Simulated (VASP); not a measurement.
# NbMoW in VASP: single point with PBE

Aim: the single point of NbMoW with PBE.

All numbers are computed with VASP 6.6.1; they aren't measurements. Logs are shortened: lines on timing, memory, paths and dates and some standing lists are left out, and cuts for length are marked.

## Step 1: The cell of the first run

The cell holds a slab with vacuum, 6 atoms: a = 2.782 Å, b = 2.782 Å, c = 26.307 Å, α = 90.00°, β = 90.00°, γ = 70.43°.

## Step 2: Single point, PBE

INCAR reads:

```
SYSTEM = NbMoW
PREC = Accurate ; ENCUT = 400
EDIFF = 1E-6 ; ISMEAR = -1
SIGMA = 0.05 ; LREAL = .False.
LASPH = .True. ; NELM = 120
ALGO = Normal ; ISIF = 2
LWAVE = .False. ; LCHARG = .False.
LDIPOL = .True. ; IDIPOL = 3
DIPOL = 0.5 0.5 0.499 ; GGA = PE
NBANDS = 50 ; GGA_COMPAT = .False.
NELMDL = -8
```

KPOINTS reads:

```
Automatic mesh
0
Gamma
  10 10 1
  0 0 0
```

POSCAR reads:

```
NbMoW
1.0
    2.7822635170      0.0000000000      0.0000000000
    0.9321694463      2.6214595937      0.0000000000
    0.0000000000      0.0000000000     26.3073710605
Mo W Nb
2 2 2
Direct
    0.5000000000      0.5000000000      0.2850912006
    0.0000000000      0.0000000000      0.5438844857
    0.0000000000      0.0000000000      0.3678115602
    0.5000000000      0.5000000000      0.6266048453
    0.5000000000      0.5000000000      0.4561155143
    0.0000000000      0.0000000000      0.7149087994
```

Potentials or basis: VASP PAW PBE potentials, release 64 (Mo_sv, W_sv, Nb_sv).

Command:

```console
> cat potpaw_PBE.64/Mo_sv/POTCAR potpaw_PBE.64/W_sv/POTCAR potpaw_PBE.64/Nb_sv/POTCAR > POTCAR
> mpirun -np 1 vasp_std > vasp.out
```

OUTCAR:

```text
SYSTEM = NbMoW
   PREC = Accurate
   ENCUT = 400
   EDIFF = 1E-6
   ISMEAR = -1
   LREAL = .False.
   LASPH = .True.
   NELM = 120
   ISIF = 2
   GGA = PE
   NELMDL = -8

 ion  position               nearest neighbor table
   1  0.500  0.500  0.285-   3 2.70   3 2.70   3 3.15   3 3.15
   2  0.000  0.000  0.544-   4 2.70   4 2.70   5 2.81   5 2.81   4 3.15   4 3.15   5 3.24   5 3.24

   3  0.000  0.000  0.368-   1 2.70   1 2.70   5 2.82   5 2.82   1 3.15   1 3.15   5 3.25   5 3.25

   4  0.500  0.500  0.627-   2 2.70   2 2.70   6 2.82   6 2.82   2 3.15   2 3.15   6 3.25   6 3.25

   5  0.500  0.500  0.456-   2 2.81   2 2.81   3 2.82   3 2.82   2 3.24   2 3.24   3 3.25   3 3.25

   6  0.000  0.000  0.715-   4 2.82   4 2.82   4 3.25   4 3.25

  LATTYP: Found a base centered orthorhombic cell.
 ALAT       =     3.2085664200
 B/A-ratio  =     1.4169331361
 C/A-ratio  =     8.1991044026

  Lattice vectors:

 A1 = (  -0.9321694463,  -2.6214595937,   0.0000000000)
 A2 = (   2.7822635170,   0.0000000000,   0.0000000000)
 A3 = (   0.0000000000,   0.0000000000,  26.3073710605)

Analysis of symmetry for initial positions (statically):
=====================================================================
 Subroutine PRICEL returns:
 Original cell was already a primitive cell.

 Routine SETGRP: Setting up the symmetry group for a
 base centered orthorhombic supercell.

 Subroutine GETGRP returns: Found  4 space group operations
 (whereof  4 operations were pure point group operations)
 out of a pool of  8 trial point group operations.

The static configuration has the point symmetry C_2v.

Analysis of symmetry for dynamics (positions and initial velocities):
=====================================================================
 Subroutine PRICEL returns:
 Original cell was already a primitive cell.

 Routine SETGRP: Setting up the symmetry group for a
 base centered orthorhombic supercell.

 Subroutine GETGRP returns: Found  4 space group operations
 (whereof  4 operations were pure point group operations)
 out of a pool of  8 trial point group operations.

The dynamic configuration has the point symmetry C_2v.

 Subroutine INISYM returns: Found  4 space group operations
 (whereof  4 operations are pure point group operations),
 and found     1 'primitive' translations

----------------------------------------------------------------------------------------

                                     Primitive cell

  volume of cell :     191.8752

  direct lattice vectors                    reciprocal lattice vectors
     2.782263517  0.000000000  0.000000000     0.359419585 -0.127806645  0.000000000
     0.932169446  2.621459594  0.000000000     0.000000000  0.381466875  0.000000000
     0.000000000  0.000000000 26.307371060     0.000000000  0.000000000  0.038012160

  length of vectors
     2.782263517  2.782263517 26.307371060     0.381466875  0.381466875  0.038012160

  position of ions in fractional coordinates (direct lattice)
     0.500000000  0.500000000  0.285091201
     0.000000000  0.000000000  0.543884486
     0.000000000  0.000000000  0.367811560
     0.500000000  0.500000000  0.626604845
     0.500000000  0.500000000  0.456115514
     0.000000000  0.000000000  0.714908799

  ion indices of the primitive-cell ions
   primitive index   ion index
                 1           1
                 2           2
                 3           3
                 4           4
                 5           5
                 6           6

----------------------------------------------------------------------------------------

 KPOINTS: Automatic mesh

Automatic generation of k-mesh.
 Grid dimensions read from file:
 generate k-points for:   10   10    1

 Generating k-lattice:

  Cartesian coordinates                     Fractional coordinates (reciprocal lattice)
     0.035941959 -0.012780665  0.000000000     0.100000000  0.000000000  0.000000000
     0.000000000  0.038146688  0.000000000     0.000000000  0.100000000  0.000000000
     0.000000000  0.000000000  0.038012160     0.000000000  0.000000000  1.000000000

  Length of vectors
     0.038146688  0.038146688  0.038012160

  Shift w.r.t. Gamma in fractional coordinates (k-lattice)
     0.000000000  0.000000000  0.000000000

 Subroutine IBZKPT returns following result:
 ===========================================

 Found     31 irreducible k-points:

 Following reciprocal coordinates:
            Coordinates               Weight
  0.000000  0.000000  0.000000      1.000000
  0.100000 -0.000000  0.000000      4.000000
  0.200000 -0.000000  0.000000      4.000000
  0.300000 -0.000000  0.000000      4.000000
  0.400000 -0.000000  0.000000      4.000000
  0.500000 -0.000000  0.000000      2.000000
[... 16 lines left out ...]
  0.300000  0.300000  0.000000      2.000000
  0.400000  0.300000  0.000000      4.000000
 [... further k-points ...]
   k-points           NKPTS =     31   k-points in BZ     NKDIM =     31   number of bands    NBANDS=     50
   number of dos      NEDOS =    301   number of ions     NIONS =      6
   total plane-waves  NPLWV =  58320
   dimension x,y,z NGX =    18 NGY =   18 NGZ =  180
   dimension x,y,z NGXF=    36 NGYF=   36 NGZF=  360
   ions per type =               2   2   2
   NGX,Y,Z   is equivalent  to a cutoff of  10.76, 10.76, 11.37 a.u.
   NGXF,Y,Z  is equivalent  to a cutoff of  21.51, 21.51, 22.75 a.u.
 SYSTEM =  NbMoW
   PREC   = accura    normal or accurate (medium, high low for compatibility)
   ISTART =      0    job   : 0-new  1-cont  2-samecut
   ICHARG =      2    charge: 1-file 2-atom 10-const
   ISPIN  =      1    spin polarized calculation?
   LNONCOLLINEAR =      F non collinear calculations
   LSORBIT =      F    spin-orbit coupling
   LASPH  =      T    aspherical Exc in radial PAW
   ENCUT  =  400.0 eV  29.40 Ry    5.42 a.u.   4.54  4.54 42.90*2*pi/ulx,y,z
   NELM   =    120;   NELMIN=  2; NELMDL= -8     # of ELM steps
   EDIFF  = 0.1E-05   stopping-criterion for ELM
   LREAL  =      F    real-space projection
   EDIFFG = 0.1E-04   stopping-criterion for IOM
   NSW    =      0    number of steps for IOM
   IBRION =     -1    ionic relax: 0-MD 1-quasi-New 2-CG
   NFREE  =      0    steps in history (QN), initial steepest desc. (CG)
   ISIF   =      2    stress and relaxation
   ISYM   =      2    0-nonsym 1-usesym 2-fastsym
   POTIM  = 0.5000    time-step for ionic-motion
   TEBEG  =    0.0;   TEEND  =   0.0 temperature during run
   PSTRESS=    0.0 pullay stress
   NELECT =      82.0000    total number of electrons
   NUPDOWN=      -1.0000    fix difference up-down
   EMIN   =  10.00;   EMAX   =-10.00  energy-range for DOS
   EFERMI =   0.00;   METHOD = LEGACY
   ISMEAR =    -1;   SIGMA  =   0.05  broadening in eV -4-tet -1-fermi 0-gaus
   EFERMI_NEDOS =   21; number of points for ismear=-14 and -15
   IALGO  =     38    algorithm
   IMIX   =      4    mixing-type and parameters
     AMIX     =   0.40;   BMIX     =  1.00
     AMIX_MAG =   1.60;   BMIX_MAG =  1.00
  volume/ion in A,a.u.               =      31.98       215.81
  Fermi-wavevector in a.u.,A,eV,Ry     =   1.233123  2.330265 20.688923  1.520593
  Thomas-Fermi vector in A             =   2.367866
   LORBIT       =      0    0 simple, 1 ext, 2 COOP (PROOUT), +10 PAW based schemes
   GGA     = PE    functional components
   LHFCALC =     F    Hartree Fock is set to
   AEXX    =    0.0000 exact exchange contribution
   IVDW    =     0    specifies the selected vdW correction
   LEPSILON=     F    determine dielectric tensor
   LRPA    =     F    only Hartree local field effects (RPA)
 non-spin polarized calculation
  energy-cutoff  :      400.00
  volume of cell :      191.88
 maximum number of plane-waves:      3555
   NGX =  9   NGY =  9   NGZ = 85

 dipolmoment           0.000000      0.000000     -0.000819 electrons x Angstroem

 number of electron      81.9999997 magnetization

 dipolmoment           0.000000      0.000000      0.004722 electrons x Angstroem

 Free energy of the ion-electron system (eV)
  ---------------------------------------------------
  ext. energy  EPLUGINS =         0.00000000
  ---------------------------------------------------
  free energy    TOTEN  =       -66.17842287 eV

  energy without entropy =      -66.14161554  energy(sigma->0) =      -66.16001921

 E-fermi :   3.9177     XC(G=0):  -7.6207

 val. band max:        3.9155396005   @ k =  -0.3000   0.1000   0.0000
 cond. band min:       3.9226330745   @ k =   0.3000   0.3000   0.0000
 fundamental gap:      0.0070934740
 Fermi energy:         3.9177445552

 k-point     1 :       0.0000    0.0000    0.0000
  band No.  band energies     occupation
      1     -69.9725      2.00000
      2     -69.9365      2.00000
      3     -57.0014      2.00000
      4     -56.8489      2.00000
      5     -50.7696      2.00000
      6     -50.4938      2.00000
[... 42 lines left out ...]
     49       5.8853      0.00000
     50       5.9371      0.00000

 k-point     2 :       0.1000   -0.0000    0.0000
  band No.  band energies     occupation
      1     -69.9671      2.00000
      2     -69.9312      2.00000
      3     -56.9916      2.00000
      4     -56.8389      2.00000
      5     -50.7539      2.00000
      6     -50.4779      2.00000
[... 42 lines left out ...]
     49       5.7254      0.00000
     50       5.8771      0.00000

 k-point     3 :       0.2000   -0.0000    0.0000
  band No.  band energies     occupation
      1     -69.9532      2.00000
      2     -69.9173      2.00000
      3     -56.9657      2.00000
      4     -56.8125      2.00000
      5     -50.7126      2.00000
      6     -50.4361      2.00000
[... 42 lines left out ...]
     49       5.6896      0.00000
     50       6.0494      0.00000

 k-point     4 :       0.3000   -0.0000    0.0000
  band No.  band energies     occupation
      1     -69.9360      2.00000
      2     -69.9001      2.00000
      3     -56.9336      2.00000
      4     -56.7796      2.00000
      5     -50.6610      2.00000
      6     -50.3838      2.00000
[... 999 lines left out ...]
 k-point    23 :       0.3000    0.3000    0.0000
  band No.  band energies     occupation
      1     -69.9092      2.00000
      2     -69.8733      2.00000
      3     -56.8858      2.00000
      4     -56.7315      2.00000
      5     -50.5874      2.00000
      6     -50.3095      2.00000
[... 42 lines left out ...]
     49       5.8627      0.00000
     50       6.0882      0.00000

 k-point    24 :       0.4000    0.3000    0.0000
  band No.  band energies     occupation
      1     -69.8964      2.00000
      2     -69.8605      2.00000
      3     -56.8619      2.00000
      4     -56.7072      2.00000
      5     -50.5492      2.00000
      6     -50.2707      2.00000
[... 42 lines left out ...]
     49       6.6113      0.00000
     50       7.1583      0.00000

 [... further k-points ...]

------------------------ aborting loop because EDIFF is reached ----------------------------------------

 vacuum level on the upper side and lower side of the slab       (xc-potential included)        -0.217        -0.338

  FORCE on cell =-STRESS in cart. coord.  units (eV):
  Direction    XX          YY          ZZ          XY          YZ          ZX
  --------------------------------------------------------------------------------------
  -------------------------------------------------------------------------------------
  Total       -3.7809481     -3.6751523     -2.4730541     -0.1487601      0.0000000      0.0000000
  in kB      -31.5712963    -30.6878912    -20.6502505     -1.2421620      0.0000000      0.0000000
  external PRESSURE =     -27.6364793 kB  Pullay stress =       0.0000000 kB

 VOLUME and BASIS-vectors are now :
 -----------------------------------------------------------------------------
  energy-cutoff  :      400.00
  volume of cell :      191.88
      direct lattice vectors                 reciprocal lattice vectors
     2.782263517  0.000000000  0.000000000     0.359419585 -0.127806645  0.000000000
     0.932169446  2.621459594  0.000000000     0.000000000  0.381466875  0.000000000
     0.000000000  0.000000000 26.307371060     0.000000000  0.000000000  0.038012160

 POSITION                                       TOTAL-FORCE (eV/Angst)
 -----------------------------------------------------------------------------------
      1.85722      1.31073      7.50000        -0.000000      0.000000      0.533698
      0.00000      0.00000     14.30817         0.000000      0.000000     -0.332970
      0.00000      0.00000      9.67616        -0.000000      0.000000     -0.555731
      1.85722      1.31073     16.48433         0.000000      0.000000      0.699189
      1.85722      1.31073     11.99920        -0.000000      0.000000      0.142127
      0.00000      0.00000     18.80737         0.000000      0.000000     -0.486314
 -----------------------------------------------------------------------------------
    total drift:                                0.000000      0.000000      0.000480

  FREE ENERGIE OF THE ION-ELECTRON SYSTEM (eV)
  ---------------------------------------------------
  free  energy   TOTEN  =       -66.1784228723 eV

  energy  without entropy=      -66.1416155393  energy(sigma->0) =      -66.16001921

 vacuum level on the upper side and lower side of the slab         8.202         8.092
```

Wall time 8.8 min (1 thread of Intel Xeon (Emerald Rapids), shared host); peak memory 0.34 GiB.

What came out:

| Quantity | Value |
| --- | --- |
| Free energy | -66.1784 eV |
| Largest force | 0.699 eV/Å |
| Band gap on the k mesh | zero (bands 41 and 42 overlap by 2.30 eV) |

Forces in eV/Å, atoms in the order of the input:
```
Mo   0.000  0.000  0.534
Mo   0.000  0.000 -0.333
W    0.000  0.000 -0.556
W    0.000  0.000  0.699
Nb   0.000  0.000  0.142
Nb   0.000  0.000 -0.486
```

Caveat: spin-orbit coupling is left out, which moves the levels of the heavy elements.
